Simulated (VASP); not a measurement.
A run of VASP 6.6.1:

INCAR

```
SYSTEM = ZrSeS
ALGO = Normal ; EDIFF = 1E-6
ENCUT = 500 ; GGA_COMPAT = .FALSE.
ISIF = 2 ; ISMEAR = 0
LASPH = .TRUE. ; LCHARG = .FALSE.
LREAL = .FALSE. ; LWAVE = .FALSE.
NBANDS = 19 ; NELM = 120
PREC = Accurate ; SIGMA = 0.01
```

The input KPOINTS:

```
k-points
0
G
  6 6 3
  0 0 0
```

Contents of POSCAR:

```
ZrSeS
1.0
    3.7500200000      0.0000000000      0.0000000000
   -1.8750100000      3.2476200000      0.0000000000
    0.0000000000      0.0000000000      6.2348200000
Zr Se S
1 1 1
Direct
    0.6666666667      0.3333333333      0.0125100000
    0.3333333333      0.6666666667      0.7533800000
    0.0000000000      0.0000000000      0.2341100000
```

Potentials or basis: VASP PAW LDA potentials, release 64 (Zr_sv, Se, S).

Run with:

```sh
$ cat potpaw_LDA.64/Zr_sv/POTCAR potpaw_LDA.64/Se/POTCAR potpaw_LDA.64/S/POTCAR > POTCAR
$ mpirun -np 1 vasp_std > vasp.out
```

Hardware: 1 thread of AMD EPYC 7R13, on a shared host.

Task: Estimate the wall time of this run.

Result: Wall time 38 s on 1 thread of AMD EPYC 7R13, with other jobs on the host, peak memory 0.14 GiB. Counts: scf iterations 13, k points 17.
